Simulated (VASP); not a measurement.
Set up this calculation in VASP 6.6.1, as the native input.

```
Task                   : single point
Functional             : PBE
Potentials or basis    : VASP PAW PBE potentials, release 64 (Sn_d, F)
Cutoff                 : 520 eV
k mesh                 : 4 × 4 × 6
Occupations            : gaussian, width 0.1 eV
Spin                   : no spin polarisation
Dipole correction      : no
Further INCAR settings : ALGO = Normal; EDIFF = 1e-06; NBANDS = 44
```

The structure of Sn2F lies in POSCAR:

```
Sn2F
1.0
    5.7330303459      0.0000000000      0.0000000000
    0.0000000000      5.9075937699      0.0000000000
    0.0000000000      0.0000000000      3.8587704252
Sn F
4 2
Direct
    0.2250000000      0.8250000000      0.5000000000
    0.7250000000      0.6750000000      0.0000000000
    0.7750000000      0.1750000000      0.5000000000
    0.2750000000      0.3250000000      0.0000000000
    0.5000000000      0.5000000000      0.5000000000
    0.0000000000      0.0000000000      0.0000000000
```

The input as run:

INCAR

```
SYSTEM = Sn2F
PREC     = Accurate       ! precision mode
ENCUT    = 520            ! plane-wave cutoff, eV
EDIFF    = 1E-6           ! SCF threshold, eV
ISMEAR   = 0              ! smearing method
SIGMA    = 0.1            ! smearing width, eV
LREAL    = .False.        ! projectors in reciprocal space
LASPH    = .True.         ! aspherical terms in the spheres
NELM     = 100            ! most SCF steps
ALGO     = Normal         ! electronic algorithm
ISIF     = 2              ! what is computed and relaxed
LWAVE    = .False.        ! write WAVECAR
LCHARG   = .False.        ! write CHGCAR
GGA      = PE             ! functional
NBANDS   = 44             ! bands
```

KPOINTS

```
regular mesh
0
Gamma
  4 4 6
  0 0 0
```

Potentials or basis: VASP PAW PBE potentials, release 64 (Sn_d, F).

Run with:

```console
$ cat potpaw_PBE.64/Sn_d/POTCAR potpaw_PBE.64/F/POTCAR > POTCAR
$ mpirun -np 1 vasp_std > vasp.out
```

It gave:

```yaml
Pressure: 5.3 GPa
Largest_force: 0.422 eV/Å
Band_gap_on_the_k_mesh: zero (bands 35 and 36 overlap by 2.94 eV)
```

Caveat: the cell stands under pressure; spin-orbit coupling is left out, which moves the levels of the heavy elements.

Run time: 100 s on 1 thread of AMD EPYC 9R45 96-Core Processor (Zen 5), with other jobs on the host, peak memory 0.3 GiB.
